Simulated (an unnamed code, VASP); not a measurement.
## HC6 in VASP and in the unnamed code

Contents of INCAR:

```
PREC = Accurate ; ENCUT = 520
EDIFF = 1E-6 ; ISMEAR = 0
SIGMA = 0.1 ; LREAL = F
LASPH = T ; NELM = 80
ALGO = Normal ; ISIF = 2
LWAVE = F ; LCHARG = T
LDIPOL = T ; IDIPOL = 3
DIPOL = 0.5 0.5 0.315 ; LELF = T
LVHAR = T ; LVACPOTAV = T
NBANDS = 38
```

KPOINTS

```
Automatic mesh
0
Gamma
  6 3 1
```

File POSCAR:

```
HC6
1.0
    4.8895256614      0.0000000000      0.0000000000
   -1.2223814153      8.7849592876      0.0000000000
    0.0000000000      0.0000000000     22.7474729025
C H
12 2
Direct
    0.0193612757      0.0774451030      0.1758437088
    0.5193612758      0.0774451030      0.1758437088
    0.2742015947      0.0968063788      0.2059542860
    0.7742015947      0.0968063788      0.2059542860
    0.2838822326      0.1355289303      0.2661754406
    0.7838822326      0.1355289303      0.2661754406
    0.0386279421      0.1545151615      0.2955067254
    0.5386279421      0.1545151615      0.2955067254
    0.0488684834      0.1954807970      0.3583587359
    0.5488684834      0.1954807970      0.3583587359
    0.3031723044      0.2126952264      0.3845470194
    0.8031723044      0.2126952264      0.3845470194
    0.0488684834      0.1289050446      0.5164298009
    0.0488684834      0.2620565494      0.5164298009
```

Input for the unnamed code:

```yaml
crystal:
  lattice:
    - [4.8895256614, 0.0, 0.0]
    - [-1.2223814153, 8.7849592876, 0.0]
    - [0.0, 0.0, 22.7474729025]
  atoms:
    - { symbol: C, position: [0.0193612757, 0.077445103, 0.1758437088] }
    - { symbol: C, position: [0.5193612758, 0.077445103, 0.1758437088] }
    - { symbol: C, position: [0.2742015947, 0.0968063788, 0.205954286] }
    - { symbol: C, position: [0.7742015947, 0.0968063788, 0.205954286] }
    - { symbol: C, position: [0.2838822326, 0.1355289303, 0.2661754406] }
    - { symbol: C, position: [0.7838822326, 0.1355289303, 0.2661754406] }
    - { symbol: C, position: [0.0386279421, 0.1545151615, 0.2955067254] }
    - { symbol: C, position: [0.5386279421, 0.1545151615, 0.2955067254] }
    - { symbol: C, position: [0.0488684834, 0.195480797, 0.3583587359] }
    - { symbol: C, position: [0.5488684834, 0.195480797, 0.3583587359] }
    - { symbol: C, position: [0.3031723044, 0.2126952264, 0.3845470194] }
    - { symbol: C, position: [0.8031723044, 0.2126952264, 0.3845470194] }
    - { symbol: H, position: [0.0488684834, 0.1289050446, 0.5164298009] }
    - { symbol: H, position: [0.0488684834, 0.2620565494, 0.5164298009] }
basis:
  ecutwfc: 420
kpoints:
  mp_grid: { grid: [6, 3, 1] }
hamiltonian:
  xc: lda
scf:
  occupations: { method: gaussian, width: 0.1 }
output:
  forces: true
  eigenvalues: true
  write_density: true
  write_potential: true
  elf: true
  volumetric_format: npy
efield:
  axis: 3
  dipole_correction: true
  ramp_width: 0.04
```

Alike in both runs: task single point; functional LDA; k mesh 6 × 3 × 1; occupations gaussian, width 0.1 eV; no spin polarisation.

|  | VASP | unnamed code |
| --- | --- | --- |
| version | VASP 6.6.1 | unnamed code |
| potentials or method | VASP PAW LDA potentials, release 64 (C, H) | scalar-relativistic, plane waves, PAW |
| plane-wave cutoff (eV) | 520 | 420 |
| valence electrons in the cell | 50 | 50 |

```csv
,VASP,unnamed code,unnamed code less VASP
gap on the k mesh at the Fermi level (eV),0.08,0.08,-0.002
least direct gap on the mesh (eV),0.08,0.08,-0.002
rms of the force components (eV/Å),1.309,1.314,+0.0051
```

LDA's correlation is that of Perdew and Zunger in VASP and of Perdew and Wang (1992) in the unnamed code. Atom by atom the forces differ by 0.021 eV/Å (rms over components). The unnamed code's warnings: xc potential rough in thin density.

Run times:

|  | VASP | unnamed code |
| --- | --- | --- |
| wall time | not given | 44 s |
| run on | 1 core | 1 thread |
| processor | Intel Xeon Platinum 8488C (Sapphire Rapids) | Arm Neoverse V2 |
| launch command | `mpirun -np 1 vasp_std > vasp.out` | `dft run input.yaml --threads 1 --pin off --max-ram 3072MiB --backend cpu --events-out ev --progress --plain --runs-dir out` |

Each run was timed once on a shared host, so it is rough. A run may also have computed things that aren't shown. The unnamed code was a development build.
